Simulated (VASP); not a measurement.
Write the native input for VASP 6.6.1 that does the following.

```yaml
Task: single point
Functional: PBE
Dispersion: D3(BJ)
Potentials_or_basis: VASP PAW PBE potentials, release 64 (S, Sn_d)
Cutoff: 400 eV
k_mesh: 9 × 9 × 1
Occupations: gaussian, width 0.02 eV
Spin: no spin polarisation
Dipole_correction: yes
Further_INCAR_settings: ALGO = Normal; EDIFF = 1e-06; NBANDS = 20; NELMDL = -8
```

The structure of SnS2 lies in POSCAR:

```
SnS2
1.0
    3.7380000000      0.0000000000      0.0000000000
   -1.8690000000      3.2372029593      0.0000000000
    0.0000000000      0.0000000000     31.9155374534
S Sn
2 1
Direct
    0.0000000000      0.0000000000      0.4523103193
    0.6666666667      0.3333333333      0.5477183946
    0.3333333333      0.6666666667      0.5000147132
```

One way to write it, as run:

INCAR

```
PREC = Accurate
ENCUT = 400
EDIFF = 1E-6
ISMEAR = 0
SIGMA = 0.02
LREAL = False
LASPH = True
NELM = 120
ALGO = Normal
ISIF = 2
LWAVE = False
LCHARG = False
LDIPOL = True
IDIPOL = 3
DIPOL = 0.5 0.5 0.500
GGA = PE
IVDW = 12
NBANDS = 20
GGA_COMPAT = False
NELMDL = -8
```

KPOINTS

```
regular mesh
0
Gamma
  9 9 1
```

Potentials or basis: VASP PAW PBE potentials, release 64 (S, Sn_d).

The run is started by

```bash
$ cat potpaw_PBE.64/S/POTCAR potpaw_PBE.64/Sn_d/POTCAR > POTCAR
$ mpirun -np 1 vasp_std > vasp.out
```

Results of the run:

```yaml
Largest_force: 0.617 eV/Å
Band_gap_on_the_k_mesh: 1.47 eV, indirect (least direct gap 1.70 eV)
Dispersion_energy_per_atom: -0.220 eV
```

Caveat: spin-orbit coupling is left out, which moves the levels of the heavy elements.

It took 64 s on 1 thread of Intel(R) Xeon(R) 6975P-C (Granite Rapids), on a shared host, peak memory 0.36 GiB.
